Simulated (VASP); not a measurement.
# La5N (P-6m2) in VASP: single point with PBE

Aim: the single point of La5N with PBE.

Program: VASP 6.6.1. These are calculated values, not measurements. Logs are shortened: lines on timing, memory, paths and dates and some standing lists are left out, and cuts for length are marked.

**1. The cell of the first run**

It takes space group P-6m2 (No. 187, hexagonal). Conventional cell: a = 3.705 Å, b = 3.705 Å, c = 15.703 Å, α = 90.00°, β = 90.00°, γ = 120.00°. Within 3.5 Å of La (site symmetry 3m) lie 3 N at 2.63 Å and 1 La at 3.06 Å. Within 4.9 Å of La (site symmetry 3m) lie 12 La at 3.67 to 3.97 Å and 1 N at 4.87 Å. La (site symmetry -6m2) has 12 La at 3.67 to 3.71 Å within 4.8 Å. Within 3.5 Å of N (site symmetry -6m2) lie 6 La at 2.63 Å.

The cell was generated, and may not be a known phase.

**2. Single point, PBE**

INCAR reads:

```
SYSTEM = La5N
PREC = Accurate
ENCUT = 600
EDIFF = 1E-6
ISMEAR = 0
SIGMA = 0.2
LREAL = .False.
LASPH = .True.
NELM = 200
ALGO = Normal
ISIF = 2
LWAVE = .False.
LCHARG = .True.
GGA = PE
LELF = .True.
LVHAR = .True.
NBANDS = 39
GGA_COMPAT = .False.
LMAXMIX = 6
```

KPOINTS reads:

```
Automatic mesh
0
Gamma
  5 5 1
  0 0 0
```

POSCAR reads:

```
La5N
1.0
    3.7051213088      0.0000000000      0.0000000000
   -1.8525606544      3.2087291775      0.0000000000
    0.0000000000      0.0000000000     15.7028401483
La N
5 1
Direct
    0.6666666667      0.3333333333      0.9024395636
    0.0000000000      0.0000000000      0.6896635537
    0.6666666667      0.3333333333      0.5000000000
    0.0000000000      0.0000000000      0.3103364463
    0.6666666667      0.3333333333      0.0975604364
    0.0000000000      0.0000000000      0.0000000000
```

Potentials or basis: VASP PAW PBE potentials, release 64 (La, N).

Started as:

```
> cat potpaw_PBE.64/La/POTCAR potpaw_PBE.64/N/POTCAR > POTCAR
> mpirun -np 1 vasp_std > vasp.out
```

OUTCAR:

```text
SYSTEM = La5N
   PREC = Accurate
   ENCUT = 600
   EDIFF = 1E-6
   ISMEAR = 0
   LREAL = .False.
   LASPH = .True.
   NELM = 200
   ISIF = 2
   GGA = PE

 ion  position               nearest neighbor table
   1  0.667  0.333  0.902-   6 2.63   6 2.63   6 2.63   5 3.06
   2  0.000  0.000  0.690-   3 3.67   3 3.67   3 3.67
   3  0.667  0.333  0.500-   2 3.67   4 3.67   2 3.67   4 3.67   2 3.67   4 3.67
   4  0.000  0.000  0.310-   3 3.67   3 3.67   3 3.67
   5  0.667  0.333  0.098-   6 2.63   6 2.63   6 2.63   1 3.06
   6  0.000  0.000  0.000-   1 2.63   5 2.63   1 2.63   5 2.63   1 2.63   5 2.63

  LATTYP: Found a hexagonal cell.
 ALAT       =     3.7051213088
 C/A-ratio  =     4.2381446759

  Lattice vectors:

 A1 = (   3.7051213088,   0.0000000000,   0.0000000000)
 A2 = (  -1.8525606544,   3.2087291775,   0.0000000000)
 A3 = (   0.0000000000,   0.0000000000,  15.7028401483)

Analysis of symmetry for initial positions (statically):
=====================================================================
 Subroutine PRICEL returns:
 Original cell was already a primitive cell.

 Routine SETGRP: Setting up the symmetry group for a
 hexagonal supercell.

 Subroutine GETGRP returns: Found 12 space group operations
 (whereof 12 operations were pure point group operations)
 out of a pool of 24 trial point group operations.

The static configuration has the point symmetry D_3h.

Analysis of symmetry for dynamics (positions and initial velocities):
=====================================================================
 Subroutine PRICEL returns:
 Original cell was already a primitive cell.

 Routine SETGRP: Setting up the symmetry group for a
 hexagonal supercell.

 Subroutine GETGRP returns: Found 12 space group operations
 (whereof 12 operations were pure point group operations)
 out of a pool of 24 trial point group operations.

The dynamic configuration has the point symmetry D_3h.

 Subroutine INISYM returns: Found 12 space group operations
 (whereof 12 operations are pure point group operations),
 and found     1 'primitive' translations

----------------------------------------------------------------------------------------

                                     Primitive cell

  volume of cell :     186.6868

  direct lattice vectors                    reciprocal lattice vectors
     3.705121309  0.000000000  0.000000000     0.269896696  0.155824930  0.000000000
    -1.852560654  3.208729177  0.000000000     0.000000000  0.311649860  0.000000000
[... 76 lines left out ...]
   NSW    =      0    number of steps for IOM
   IBRION =     -1    ionic relax: 0-MD 1-quasi-New 2-CG
   NFREE  =      0    steps in history (QN), initial steepest desc. (CG)
   ISIF   =      2    stress and relaxation
   ISYM   =      2    0-nonsym 1-usesym 2-fastsym
   POTIM  = 0.5000    time-step for ionic-motion
   TEBEG  =    0.0;   TEEND  =   0.0 temperature during run
   PSTRESS=    0.0 pullay stress
   NELECT =      60.0000    total number of electrons
   NUPDOWN=      -1.0000    fix difference up-down
   EMIN   =  10.00;   EMAX   =-10.00  energy-range for DOS
   EFERMI =   0.00;   METHOD = LEGACY
   ISMEAR =     0;   SIGMA  =   0.20  broadening in eV -4-tet -1-fermi 0-gaus
   EFERMI_NEDOS =   21; number of points for ismear=-14 and -15
   IALGO  =     38    algorithm
   IMIX   =      4    mixing-type and parameters
     AMIX     =   0.40;   BMIX     =  1.00
     AMIX_MAG =   1.60;   BMIX_MAG =  1.00
  volume/ion in A,a.u.               =      31.11       209.97
  Fermi-wavevector in a.u.,A,eV,Ry     =   1.121383  2.119107 17.109327  1.257500
  Thomas-Fermi vector in A             =   2.258036
   LORBIT       =      0    0 simple, 1 ext, 2 COOP (PROOUT), +10 PAW based schemes
   GGA     = PE    functional components
   LHFCALC =     F    Hartree Fock is set to
   AEXX    =    0.0000 exact exchange contribution
   IVDW    =     0    specifies the selected vdW correction
   LEPSILON=     F    determine dielectric tensor
   LRPA    =     F    only Hartree local field effects (RPA)
 non-spin polarized calculation
 Gauss-broadening in eV      SIGMA  =   0.20
  energy-cutoff  :      600.00
  volume of cell :      186.69
 maximum number of plane-waves:      6243
 NGX is ok and might be reduce to    30

 number of electron      60.0000000 magnetization

 Free energy of the ion-electron system (eV)
  ---------------------------------------------------
  ext. energy  EPLUGINS =         0.00000000
  ---------------------------------------------------
  free energy    TOTEN  =       -34.34166614 eV

  energy without entropy =      -34.12573520  energy(sigma->0) =      -34.23370067

 E-fermi :   8.0796     XC(G=0):  -9.7406

 val. band max:        8.0700538985   @ k =   0.0000   0.0000   0.0000
 cond. band min:       8.2396526603   @ k =   0.2000   0.2000   0.0000
 fundamental gap:      0.1695987618
 Fermi energy:         8.0796207543

 k-point     1 :       0.0000    0.0000    0.0000
  band No.  band energies     occupation
      1     -24.8028      2.00000
      2     -24.6956      2.00000
      3     -24.6477      2.00000
      4     -24.5210      2.00000
      5     -24.5070      2.00000
      6      -9.7785      2.00000
[... 199 lines left out ...]
     38       9.8183      0.00000
     39       9.8728      0.00000

------------------------ aborting loop because EDIFF is reached ----------------------------------------

  FORCE on cell =-STRESS in cart. coord.  units (eV):
  Direction    XX          YY          ZZ          XY          YZ          ZX
  --------------------------------------------------------------------------------------
  -------------------------------------------------------------------------------------
  Total        0.0080276      0.0080276     -0.2747372      0.0000000      0.0000000     -0.0000000
  in kB        0.0688941      0.0688941     -2.3578402      0.0000000      0.0000000     -0.0000000
  external PRESSURE =      -0.7400174 kB  Pullay stress =       0.0000000 kB

 VOLUME and BASIS-vectors are now :
 -----------------------------------------------------------------------------
  energy-cutoff  :      600.00
  volume of cell :      186.69
      direct lattice vectors                 reciprocal lattice vectors
     3.705121309  0.000000000  0.000000000     0.269896696  0.155824930  0.000000000
    -1.852560654  3.208729177  0.000000000     0.000000000  0.311649860  0.000000000
     0.000000000  0.000000000 15.702840148     0.000000000  0.000000000  0.063682747

 POSITION                                       TOTAL-FORCE (eV/Angst)
 -----------------------------------------------------------------------------------
      1.85256      1.06958     14.17086        -0.000000      0.000000      0.013999
      0.00000      0.00000     10.82968         0.000000      0.000000      0.011448
      1.85256      1.06958      7.85142         0.000000      0.000000      0.000000
      0.00000      0.00000      4.87316         0.000000      0.000000     -0.011448
      1.85256      1.06958      1.53198        -0.000000      0.000000     -0.013999
      0.00000      0.00000      0.00000         0.000000     -0.000000      0.000000
 -----------------------------------------------------------------------------------
    total drift:                               -0.000001      0.000000      0.000000

  FREE ENERGIE OF THE ION-ELECTRON SYSTEM (eV)
  ---------------------------------------------------
  free  energy   TOTEN  =       -34.3416661403 eV

  energy  without entropy=      -34.1257351964  energy(sigma->0) =      -34.23370067
```

It took 2.5 min on 1 thread of Intel Xeon (Emerald Rapids), shared host; peak memory 0.34 GiB.

Results:

| Quantity | Value |
| --- | --- |
| Free energy | -34.3417 eV |
| Pressure | -0.1 GPa |
| Largest force | 0.014 eV/Å |
| Band gap on the k mesh | zero (bands 30 and 31 overlap by 0.06 eV) |

Forces on the atoms (eV/Å):
```
La   0.000  0.000  0.014
La   0.000  0.000  0.011
La   0.000  0.000  0.000
La   0.000  0.000 -0.011
La   0.000  0.000 -0.014
N    0.000  0.000  0.000
```

Stress tensor (GPa, compression positive):
```
 0.01  0.00  0.00
 0.00  0.01  0.00
 0.00  0.00 -0.24
```

Caveat: the k points lie up to 0.40 Å⁻¹ apart; spin-orbit coupling is left out, which moves the levels of the heavy elements.

The gap in the log of VASP goes by the Fermi energy; the results here count the filled bands.